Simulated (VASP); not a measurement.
Input of a VASP 6.6.1 run:

INCAR

```
SYSTEM = VSi
ALGO = Normal
EDIFF = 1E-7
EDIFFG = -0.005
ENCUT = 600
IBRION = 2
ISIF = 3
ISMEAR = -1
LASPH = .True.
LCHARG = .False.
LREAL = .False.
LWAVE = .False.
NELM = 60
NSW = 60
PREC = Accurate
PSTRESS = 390.0
SIGMA = 0.1
```

KPOINTS

```
k-points
0
Gamma
  10 10 5
  0 0 0
```

File POSCAR:

```
VSi
1.0
    3.3351957921      0.0000000000      0.0000000000
   -1.6675978961      2.8883642826      0.0000000000
    0.0000000000      0.0000000000      5.4363691412
V Si
2 2
Direct
    0.3333333333      0.6666666667      0.0000000000
    0.6666666667      0.3333333333      0.5000000000
    0.3333333333      0.6666666667      0.3760000000
    0.6666666667      0.3333333333      0.8760000000
```

Potentials or basis: VASP PAW LDA potentials, release 64 (V_sv, Si).

Run with:

```bash
$ cat potpaw_LDA.64/V_sv/POTCAR potpaw_LDA.64/Si/POTCAR > POTCAR
$ mpirun -np 1 vasp_std > vasp.out
```

Estimate the relaxed cell.

a = 3.808 Å, b = 3.808 Å, c = 4.365 Å, α = 90.00°, β = 90.00°, γ = 120.00°.

What does it give for the relaxed volume?

13.70 Å³/atom.

Predict the space group after relaxing (to 0.1 Å).

P6_3/mmc (No. 194).

Step by step:
```
step  energy change (eV)  largest force (eV/Å)  pressure (GPa)  volume (Å³)
   1              0.0000                0.4647           70.77        52.37
   2             -4.3391                0.6125            4.32        74.57
   3             -2.6544                0.6420           36.02        60.36
   4             -2.5416                0.6360           37.64        59.88
   5             -2.8381                1.3602           35.99        60.01
   6             -4.3688                3.7975           29.30        59.89
   7             -4.7534                2.7376           42.05        57.14
   8             -5.3480                6.1120           28.76        59.13
   9             -5.6578                5.8576           31.87        58.28
  10             -5.5970                5.5983           33.26        58.08
  11             -5.6065                5.5011           33.27        58.08
  12             -5.6272                5.1990           33.34        58.09
  13             -5.6315                4.5435           33.66        58.11
  14             -5.6351                4.8685           33.48        58.10
  15             -5.6546                4.8141           33.41        58.09
  16             -5.7117                4.6533           33.19        58.06
  17             -5.8199                4.3398           32.77        58.00
  18             -6.0127                3.7449           32.02        57.87
  19             -6.3098                2.6756           30.93        57.61
  20             -6.5877                0.9628           30.21        57.06
  21             -6.1325                1.1232           34.02        55.80
  22             -6.5523                0.0863           30.94        56.59
  23             -6.5684                0.0247           30.77        56.65
  24             -6.4950                0.0008           32.36        56.28
  25             -6.2546                0.0754           37.22        55.17
  26             -6.1644                0.1034           39.01        54.79
  27             -6.1733                0.1006           38.81        54.83
  28             -6.1736                0.0711           38.84        54.83
  29             -6.1738                0.0023           38.88        54.83
  30             -6.1738                0.0000           38.88        54.83
  31             -6.1707                0.0004           38.93        54.81
  32             -6.1657                0.0011           39.05        54.79
  33             -6.1677                0.0008           39.01        54.80
```

Caveat: the cell is relaxed towards a set pressure, so the run minimises the enthalpy, not the energy; a cell axis changed by over 15 % at a fixed basis, so the end point is rough.

Cost: the LDA cell relaxation behind this (4 atoms in its input) needed 15 min on one MPI rank of Intel Xeon 8481C. The host was shared, so the time is rough.
